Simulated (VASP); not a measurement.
# CuW (Pm-3m) in VASP: single point with PBE

Aim: the single point of CuW with PBE.

Everything below comes from runs of VASP 6.6.1. Logs are shortened: lines on timing, memory, paths and dates and some standing lists are left out, and cuts for length are marked.

## Step 1: The cell of the first run

The structure is cubic, space group Pm-3m (No. 221). The conventional cell has a = 2.967 Å, b = 2.967 Å, c = 2.967 Å, α = 90.00°, β = 90.00°, γ = 90.00°. Within 3.4 Å of W (site symmetry m-3m) lie 8 Cu at 2.57 Å and 6 W at 2.97 Å. Within 3.4 Å of Cu (site symmetry m-3m) lie 8 W at 2.57 Å and 6 Cu at 2.97 Å.

## Step 2: Single point, PBE

INCAR

```
ALGO     = Normal         # electronic algorithm
EDIFF    = 1E-6           # SCF threshold, eV
ENCUT    = 600            # plane-wave cutoff, eV
GGA      = PE             # functional
GGA_COMPAT= F            
ISIF     = 2              # what is computed and relaxed
ISMEAR   = -1             # smearing method
LASPH    = T              # aspherical terms in the spheres
LCHARG   = F              # write CHGCAR
LREAL    = F              # projectors in reciprocal space
LWAVE    = F              # write WAVECAR
NBANDS   = 20             # bands
NELM     = 120            # most SCF steps
PREC     = Accurate       # precision mode
SIGMA    = 0.1            # smearing width, eV
```

KPOINTS

```
k-points
0
Gamma
  11 11 11
```

POSCAR

```
CuW
1.0
    2.9671120000      0.0000000000      0.0000000000
    0.0000000000      2.9671120000      0.0000000000
    0.0000000000      0.0000000000      2.9671120000
W Cu
1 1
Direct
    0.0000000000      0.0000000000      0.0000000000
    0.5000000000      0.5000000000      0.5000000000
```

Potentials or basis: VASP PAW PBE potentials, release 64 (W_sv, Cu).

Started as:

```console
$ cat potpaw_PBE.64/W_sv/POTCAR potpaw_PBE.64/Cu/POTCAR > POTCAR
$ mpirun -np 1 vasp_std > vasp.out
```

OUTCAR:

```text
EDIFF = 1E-6
   ENCUT = 600
   GGA = PE
   ISIF = 2
   ISMEAR = -1
   LASPH = T
   LREAL = F
   NELM = 120
   PREC = Accurate

 ion  position               nearest neighbor table
   1  0.000  0.000  0.000-   2 2.57   2 2.57   2 2.57   2 2.57   2 2.57   2 2.57   2 2.57   2 2.57

   2  0.500  0.500  0.500-   1 2.57   1 2.57   1 2.57   1 2.57   1 2.57   1 2.57   1 2.57   1 2.57

  LATTYP: Found a simple cubic cell.
 ALAT       =     2.9671120000

  Lattice vectors:

 A1 = (   2.9671120000,   0.0000000000,   0.0000000000)
 A2 = (   0.0000000000,   2.9671120000,   0.0000000000)
 A3 = (   0.0000000000,   0.0000000000,   2.9671120000)

Analysis of symmetry for initial positions (statically):
=====================================================================
 Subroutine PRICEL returns:
 Original cell was already a primitive cell.

 Routine SETGRP: Setting up the symmetry group for a
 simple cubic supercell.

 Subroutine GETGRP returns: Found 48 space group operations
 (whereof 48 operations were pure point group operations)
 out of a pool of 48 trial point group operations.

The static configuration has the point symmetry O_h .

Analysis of symmetry for dynamics (positions and initial velocities):
=====================================================================
 Subroutine PRICEL returns:
 Original cell was already a primitive cell.

 Routine SETGRP: Setting up the symmetry group for a
 simple cubic supercell.

 Subroutine GETGRP returns: Found 48 space group operations
 (whereof 48 operations were pure point group operations)
 out of a pool of 48 trial point group operations.

The dynamic configuration has the point symmetry O_h .

 Subroutine INISYM returns: Found 48 space group operations
 (whereof 48 operations are pure point group operations),
 and found     1 'primitive' translations

----------------------------------------------------------------------------------------

                                     Primitive cell

  volume of cell :      26.1217

  direct lattice vectors                    reciprocal lattice vectors
     2.967112000  0.000000000  0.000000000     0.337028060  0.000000000  0.000000000
     0.000000000  2.967112000  0.000000000     0.000000000  0.337028060  0.000000000
     0.000000000  0.000000000  2.967112000     0.000000000  0.000000000  0.337028060

  length of vectors
     2.967112000  2.967112000  2.967112000     0.337028060  0.337028060  0.337028060

  position of ions in fractional coordinates (direct lattice)
     0.000000000  0.000000000  0.000000000
     0.500000000  0.500000000  0.500000000

  ion indices of the primitive-cell ions
   primitive index   ion index
                 1           1
                 2           2

----------------------------------------------------------------------------------------

 KPOINTS: k-points

Automatic generation of k-mesh.
 Grid dimensions read from file:
 generate k-points for:   11   11   11

 Generating k-lattice:

  Cartesian coordinates                     Fractional coordinates (reciprocal lattice)
     0.030638915  0.000000000  0.000000000     0.090909091  0.000000000  0.000000000
     0.000000000  0.030638915  0.000000000     0.000000000  0.090909091  0.000000000
     0.000000000  0.000000000  0.030638915     0.000000000  0.000000000  0.090909091

  Length of vectors
     0.030638915  0.030638915  0.030638915

  Shift w.r.t. Gamma in fractional coordinates (k-lattice)
     0.000000000  0.000000000  0.000000000

 Subroutine IBZKPT returns following result:
 ===========================================

 Found     56 irreducible k-points:

 Following reciprocal coordinates:
            Coordinates               Weight
  0.000000  0.000000  0.000000      1.000000
  0.090909  0.000000  0.000000      6.000000
  0.181818  0.000000  0.000000      6.000000
  0.272727  0.000000  0.000000      6.000000
  0.363636  0.000000  0.000000      6.000000
  0.454545  0.000000  0.000000      6.000000
[... 16 lines left out ...]
  0.181818  0.090909  0.090909     24.000000
  0.272727  0.090909  0.090909     24.000000
 [... further k-points ...]
   k-points           NKPTS =     56   k-points in BZ     NKDIM =     56   number of bands    NBANDS=     20
   number of dos      NEDOS =    301   number of ions     NIONS =      2
   total plane-waves  NPLWV =  13824
   dimension x,y,z NGX =    24 NGY =   24 NGZ =   24
   dimension x,y,z NGXF=    48 NGYF=   48 NGZF=   48
   ions per type =               1   1
   NGX,Y,Z   is equivalent  to a cutoff of  13.45, 13.45, 13.45 a.u.
   NGXF,Y,Z  is equivalent  to a cutoff of  26.89, 26.89, 26.89 a.u.
 SYSTEM =  unknown system
   PREC   = accura    normal or accurate (medium, high low for compatibility)
   ISTART =      0    job   : 0-new  1-cont  2-samecut
   ICHARG =      2    charge: 1-file 2-atom 10-const
   ISPIN  =      1    spin polarized calculation?
   LNONCOLLINEAR =      F non collinear calculations
   LSORBIT =      F    spin-orbit coupling
   LASPH  =      T    aspherical Exc in radial PAW
   ENCUT  =  600.0 eV  44.10 Ry    6.64 a.u.   5.93  5.93  5.93*2*pi/ulx,y,z
   NELM   =    120;   NELMIN=  2; NELMDL= -5     # of ELM steps
   EDIFF  = 0.1E-05   stopping-criterion for ELM
   LREAL  =      F    real-space projection
   EDIFFG = 0.1E-04   stopping-criterion for IOM
   NSW    =      0    number of steps for IOM
   IBRION =     -1    ionic relax: 0-MD 1-quasi-New 2-CG
   NFREE  =      0    steps in history (QN), initial steepest desc. (CG)
   ISIF   =      2    stress and relaxation
   ISYM   =      2    0-nonsym 1-usesym 2-fastsym
   POTIM  = 0.5000    time-step for ionic-motion
   TEBEG  =    0.0;   TEEND  =   0.0 temperature during run
   PSTRESS=    0.0 pullay stress
   NELECT =      25.0000    total number of electrons
   NUPDOWN=      -1.0000    fix difference up-down
   EMIN   =  10.00;   EMAX   =-10.00  energy-range for DOS
   EFERMI =   0.00;   METHOD = LEGACY
   ISMEAR =    -1;   SIGMA  =   0.10  broadening in eV -4-tet -1-fermi 0-gaus
   EFERMI_NEDOS =   21; number of points for ismear=-14 and -15
   IALGO  =     38    algorithm
   IMIX   =      4    mixing-type and parameters
     AMIX     =   0.40;   BMIX     =  1.00
     AMIX_MAG =   1.60;   BMIX_MAG =  1.00
  volume/ion in A,a.u.               =      13.06        88.14
  Fermi-wavevector in a.u.,A,eV,Ry     =   1.613321  3.048735 35.413325  2.602806
  Thomas-Fermi vector in A             =   2.708410
   LORBIT       =      0    0 simple, 1 ext, 2 COOP (PROOUT), +10 PAW based schemes
   GGA     = PE    functional components
   LHFCALC =     F    Hartree Fock is set to
   AEXX    =    0.0000 exact exchange contribution
   IVDW    =     0    specifies the selected vdW correction
   LEPSILON=     F    determine dielectric tensor
   LRPA    =     F    only Hartree local field effects (RPA)
 non-spin polarized calculation
  energy-cutoff  :      600.00
  volume of cell :       26.12
 maximum number of plane-waves:       895
 NGX is ok and might be reduce to    24

 number of electron      25.0000025 magnetization

 Free energy of the ion-electron system (eV)
  ---------------------------------------------------
  ext. energy  EPLUGINS =         0.00000000
  ---------------------------------------------------
  free energy    TOTEN  =       -15.35918143 eV

  energy without entropy =      -15.29881728  energy(sigma->0) =      -15.32899935

 E-fermi :  10.6002     XC(G=0): -13.6244

 val. band max:       10.5647281188   @ k =   0.4545   0.4545   0.0000
 cond. band min:      10.6127056646   @ k =   0.3636   0.1818   0.0000
 fundamental gap:      0.0479775459
 Fermi energy:        10.6001585629

 k-point     1 :       0.0000    0.0000    0.0000
  band No.  band energies     occupation
      1     -63.3476      2.00000
      2     -27.3751      2.00000
      3     -27.3751      2.00000
      4     -27.3751      2.00000
      5       0.6546      2.00000
      6       4.8502      2.00000
[... 12 lines left out ...]
     19      27.1561      0.00000
     20      28.3081      0.00000

 k-point     2 :       0.0909    0.0000    0.0000
  band No.  band energies     occupation
      1     -63.3458      2.00000
      2     -27.4115      2.00000
      3     -27.3723      2.00000
      4     -27.3723      2.00000
      5       0.8476      2.00000
      6       4.9284      2.00000
[... 12 lines left out ...]
     19      26.8967      0.00000
     20      27.5377      0.00000

 k-point     3 :       0.1818    0.0000    0.0000
  band No.  band energies     occupation
      1     -63.3412      2.00000
      2     -27.5081      2.00000
      3     -27.3648      2.00000
      4     -27.3648      2.00000
      5       1.4017      2.00000
      6       5.1557      2.00000
[... 12 lines left out ...]
     19      25.2882      0.00000
     20      27.5388      0.00000

 k-point     4 :       0.2727    0.0000    0.0000
  band No.  band energies     occupation
      1     -63.3351      2.00000
      2     -27.6325      2.00000
      3     -27.3549      2.00000
      4     -27.3549      2.00000
      5       2.2462      2.00000
      6       5.5075      2.00000
[... 12 lines left out ...]
     19      24.0234      0.00000
     20      27.2270      0.00000

 k-point     5 :       0.3636    0.0000    0.0000
  band No.  band energies     occupation
      1     -63.3295      2.00000
      2     -27.7448      2.00000
      3     -27.3458      2.00000
      4     -27.3458      2.00000
      5       3.2659      2.00000
      6       5.6851      2.00000
[... 12 lines left out ...]
     19      24.1580      0.00000
     20      26.5435      0.00000
[... 353 lines left out ...]
      6       4.7454      2.00000
[... 12 lines left out ...]
     19      24.0198      0.00000
     20      25.2665      0.00000

 k-point    22 :       0.0909    0.0909    0.0909
  band No.  band energies     occupation
      1     -63.3424      2.00000
      2     -27.4096      2.00000
      3     -27.4035      2.00000
      4     -27.4035      2.00000
      5       1.2254      2.00000
      6       5.1144      2.00000
[... 12 lines left out ...]
     19      27.1689      0.00000
     20      27.1689      0.00000

 k-point    23 :       0.1818    0.0909    0.0909
  band No.  band energies     occupation
      1     -63.3378      2.00000
      2     -27.5015      2.00000
      3     -27.3990      2.00000
      4     -27.3958      2.00000
      5       1.7611      2.00000
      6       5.3137      2.00000
[... 12 lines left out ...]
     19      25.8441      0.00000
     20      27.8476      0.00000

 k-point    24 :       0.2727    0.0909    0.0909
  band No.  band energies     occupation
      1     -63.3317      2.00000
      2     -27.6247      2.00000
      3     -27.3880      2.00000
      4     -27.3856      2.00000
      5       2.5703      2.00000
      6       5.6159      2.00000
[... 12 lines left out ...]
     19      24.8174      0.00000
     20      28.1803      0.00000

 [... further k-points ...]

------------------------ aborting loop because EDIFF is reached ----------------------------------------

  FORCE on cell =-STRESS in cart. coord.  units (eV):
  Direction    XX          YY          ZZ          XY          YZ          ZX
  --------------------------------------------------------------------------------------
  -------------------------------------------------------------------------------------
  Total        3.1685763      3.1685763      3.1685763      0.0000000     -0.0000000      0.0000000
  in kB      194.3448013    194.3448013    194.3448013      0.0000000     -0.0000000      0.0000000
  external PRESSURE =     194.3448013 kB  Pullay stress =       0.0000000 kB

 VOLUME and BASIS-vectors are now :
 -----------------------------------------------------------------------------
  energy-cutoff  :      600.00
  volume of cell :       26.12
      direct lattice vectors                 reciprocal lattice vectors
     2.967112000  0.000000000  0.000000000     0.337028060  0.000000000  0.000000000
     0.000000000  2.967112000  0.000000000     0.000000000  0.337028060  0.000000000
     0.000000000  0.000000000  2.967112000     0.000000000  0.000000000  0.337028060

 POSITION                                       TOTAL-FORCE (eV/Angst)
 -----------------------------------------------------------------------------------
      0.00000      0.00000      0.00000         0.000000      0.000000      0.000000
      1.48356      1.48356      1.48356         0.000000      0.000000      0.000000
 -----------------------------------------------------------------------------------
    total drift:                                0.000000      0.000000     -0.000000

  FREE ENERGIE OF THE ION-ELECTRON SYSTEM (eV)
  ---------------------------------------------------
  free  energy   TOTEN  =       -15.3591814271 eV

  energy  without entropy=      -15.2988172775  energy(sigma->0) =      -15.32899935
```

Wall time 24 s (1 thread of Intel Xeon (Emerald Rapids), shared host); peak memory 0.16 GiB.

Results:

```
Free energy            : -15.3592 eV
Pressure               : 19.4 GPa
Band gap on the k mesh : zero (an odd number of electrons rules out a gap without spin polarisation)
```

Caveat: the cell stands under pressure; spin-orbit coupling is left out, which moves the levels of the heavy elements.

The gap in the log of VASP goes by the Fermi energy; the results here count the filled bands.